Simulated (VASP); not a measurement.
Wanted: the native input for a VASP 6.6.1 run.

```yaml
Task: single point
Functional: r2SCAN
Potentials_or_basis: VASP PAW PBE potentials, release 64 (Ga_d, N)
Cutoff: 520 eV
k_mesh: 10 × 10 × 3
Occupations: gaussian, width 0.05 eV
Spin: no spin polarisation
Dipole_correction: no
Further_INCAR_settings: ALGO = Normal; EDIFF = 1e-07; NBANDS = 46
```

GaN:

```
Ga N
1.0
    -3.18000    0.00000    0.00000
    -1.59000   -2.75396    0.00000
     0.00000    0.00000   16.33200
Ga N
4 4
Cartesian
  -1.5900 -0.9180 6.7804
  -1.5900 -0.9180 1.6144
  -3.1800 -1.8360 9.3634
  -3.1800 -1.8360 4.1974
  -1.5900 -0.9180 8.7176
  -1.5900 -0.9180 3.5516
  -3.1800 -1.8360 0.9686
  -3.1800 -1.8360 6.1346
```

This cell differs from its parent crystal: the distance across one plane changed.

The input as run:

POSCAR

```
GaN
1.0
   -3.1799996605      0.0000000000      0.0000000000
   -1.5899998302     -2.7539604900      0.0000000000
    0.0000000000      0.0000000000     16.3320000000
Ga N
4 4
Direct
    0.3333333333      0.3333333333      0.4151588905
    0.3333333333      0.3333333333      0.0988473549
    0.6666666667      0.6666666667      0.5733146583
    0.6666666667      0.6666666667      0.2570031227
    0.3333333333      0.3333333333      0.5337757164
    0.3333333333      0.3333333333      0.2174641807
    0.6666666667      0.6666666667      0.0593084129
    0.6666666667      0.6666666667      0.3756199486
```

INCAR.step1

```
ALGO = Normal ; EDIFF = 1E-4
ENCUT = 520 ; GGA = PE
ISMEAR = 0 ; LASPH = T
LCHARG = F ; LREAL = F
LWAVE = T ; NBANDS = 46
NELM = 60 ; PREC = Accurate
SIGMA = 0.05
```

INCAR.step2

```
ALGO = Normal ; EDIFF = 1E-7
ENCUT = 520 ; ISIF = 2
ISMEAR = 0 ; ISTART = 1
LASPH = T ; LCHARG = T
LELF = T ; LMIXTAU = T
LREAL = F ; LVHAR = T
LWAVE = F ; METAGGA = R2SCAN
NBANDS = 46 ; NELM = 60
PREC = Accurate ; SIGMA = 0.05
```

KPOINTS

```
k-points
0
Gamma
  10 10 3
```

Potentials or basis: VASP PAW PBE potentials, release 64 (Ga_d, N).

Command:

```console
$ cat potpaw_PBE.64/Ga_d/POTCAR potpaw_PBE.64/N/POTCAR > POTCAR
$ cp INCAR.step1 INCAR
$ mpirun -np 1 vasp_std > vasp.out
$ cp INCAR.step2 INCAR
$ mpirun -np 1 vasp_std > vasp.out
```

Results of the run:

```json
{"Pressure": "0.7 GPa", "Largest force": "2.231 eV/Å", "Band gap on the k mesh": "zero (bands 36 and 37 overlap by 0.51 eV)"}
```

Caveat: the cell differs from its parent crystal (the distance across one plane changed); the PAW data sets were made with another functional, which shifts forces and pressure a little.

It took 38 min on 1 thread of Intel Xeon 8259CL, on a shared host, peak memory 0.4 GiB.
